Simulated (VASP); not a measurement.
## Si: single point with PBEsol

Si:

```
CELL_PARAMETERS angstrom
0.00000 8.14918 8.14918
8.14918 0.00000 8.14918
8.14918 8.14918 0.00000
ATOMIC_POSITIONS crystal
Si 0.98359 0.01785 0.01110
Si 0.67013 0.00702 0.98444
Si 0.00535 0.66506 0.99327
Si 0.99128 0.99960 0.67402
Si 0.34407 0.33053 0.33153
Si 0.67483 0.66614 0.99203
Si 0.67551 0.98458 0.67102
Si 0.99119 0.66180 0.67962
Si 0.66515 0.65880 0.68412
Si 0.09198 0.08951 0.07066
Si 0.73714 0.08057 0.09287
Si 0.08282 0.74816 0.08262
Si 0.07983 0.08317 0.75579
Si 0.42194 0.40679 0.42456
Si 0.76183 0.75137 0.07286
Si 0.74934 0.08736 0.75254
Si 0.07211 0.74641 0.75349
Si 0.75068 0.75285 0.75400
Si 0.00666 0.98403 0.33904
Si 0.33680 0.33817 0.00217
Si 0.68083 0.00077 0.33101
Si 0.99874 0.67164 0.33946
Si 0.32068 0.33621 0.67003
Si 0.65730 0.66949 0.32770
Si 0.08939 0.08408 0.41861
Si 0.41061 0.41662 0.08383
Si 0.75275 0.07717 0.41921
Si 0.09752 0.75463 0.41156
Si 0.42404 0.42264 0.74470
Si 0.75901 0.74706 0.41741
Si 0.00882 0.34442 0.99910
Si 0.33687 0.00544 0.33324
Si 0.66823 0.33320 0.00787
Si 0.99297 0.32780 0.68022
Si 0.33979 0.65858 0.32413
Si 0.66745 0.32516 0.66761
Si 0.08459 0.41397 0.07880
Si 0.42711 0.08435 0.41389
Si 0.74998 0.42568 0.08749
Si 0.07598 0.42453 0.75099
Si 0.40874 0.74877 0.41742
Si 0.75034 0.41293 0.74445
Si 0.33568 0.99615 0.97848
Si 0.99949 0.33502 0.32903
Si 0.34091 0.65720 0.99714
Si 0.32690 0.00015 0.67386
Si 0.66707 0.34243 0.33158
Si 0.33247 0.64997 0.67311
Si 0.41505 0.08689 0.08306
Si 0.08864 0.41111 0.41263
Si 0.42600 0.74833 0.07301
Si 0.42034 0.07175 0.75387
Si 0.74556 0.42270 0.41488
Si 0.40730 0.74896 0.74974
```

| Item | Value |
| --- | --- |
| Program | VASP 6.6.1 |
| Task | single point |
| Functional | PBEsol |
| Potentials or basis | VASP PAW PBE potentials, release 64 (Si) |
| Cutoff | 500 eV |
| k mesh | 1 × 1 × 1, shifted |
| Occupations | fermi-dirac, width 0.05 eV |
| Spin | no spin polarisation |

The largest force is 3.710 eV/Å.

Forces on the atoms (eV/Å):
```
Si  -1.960  0.036 -0.598
Si   1.365  1.393 -1.748
Si   0.438  0.789 -0.310
Si  -0.661  0.495  0.968
Si   0.271 -0.544 -0.568
Si   1.338  0.414  0.044
Si   1.603 -1.341  1.305
Si  -0.884 -1.141  1.494
Si  -0.486 -1.511  0.491
Si   1.259  0.488 -0.526
Si  -0.157 -0.537  1.197
Si   0.873  0.239  0.687
Si   0.359  0.151 -0.740
Si   0.217 -0.701  0.291
Si   0.615 -0.597 -0.705
Si  -1.721 -0.999 -0.255
Si  -0.142  0.537  1.282
Si  -1.381  0.064 -1.135
Si   1.431 -1.466  2.378
Si  -1.317 -1.132 -0.990
Si  -0.246 -0.256 -1.899
Si  -1.434  0.553  0.419
Si  -0.258  1.422  0.438
Si   0.459  0.690  1.094
Si  -0.044 -0.526 -0.838
Si   0.214  1.793  1.093
Si   0.778  0.574  1.334
Si  -0.683  0.867 -2.541
Si  -1.203  0.935 -2.562
Si   0.790 -0.672 -1.346
Si  -1.753 -1.770 -2.383
Si  -0.431  0.259 -0.319
Si  -0.404 -0.794 -0.169
Si  -0.942 -0.680  1.177
Si   0.197  0.567  0.527
Si   0.349 -0.764  1.186
Si   1.761  1.819  1.927
Si   0.092  0.490 -0.509
Si  -1.250  0.275 -0.136
Si  -0.513  0.517 -0.949
Si   0.106 -0.009  0.096
Si   1.021  0.758 -0.645
Si   2.479  2.583 -0.972
Si   0.062  0.057 -0.172
Si   1.089 -0.848  0.162
Si  -0.878 -0.304  0.263
Si  -0.663  0.681 -0.972
Si   1.602 -2.186  1.672
Si  -0.932 -0.503 -0.163
Si   1.136  0.492  0.154
Si  -0.144 -0.151 -0.437
Si  -1.117 -1.765  2.298
Si   0.028  0.665  0.221
Si  -0.327  0.591  0.390
```

Levels at points of the mesh, in eV from the Fermi level:
| k point | band 105 | band 106 | band 107 | band 108 | band 109 | band 110 | band 111 | band 112 |
| --- | --- | --- | --- | --- | --- | --- | --- | --- |
| (0.25, 0.25, 0.25) | -1.36 | -1.27 | -0.72 | -0.58 | 0.00 | 0.02 | 0.11 | 0.24 |

It took 26 min on 1 thread of Oxide Virtual Turin-like Processor (shared host), peak memory 1.2 GiB.

Caveat: the cell carries a net charge on a neutralising background, which shifts energy and pressure; the cell is charged against a uniform background, so pressure and absolute levels hang on convention; semilocal functionals underestimate gaps, and a narrow one can read as zero; the PAW data sets were made with another functional, which shifts forces and pressure a little.
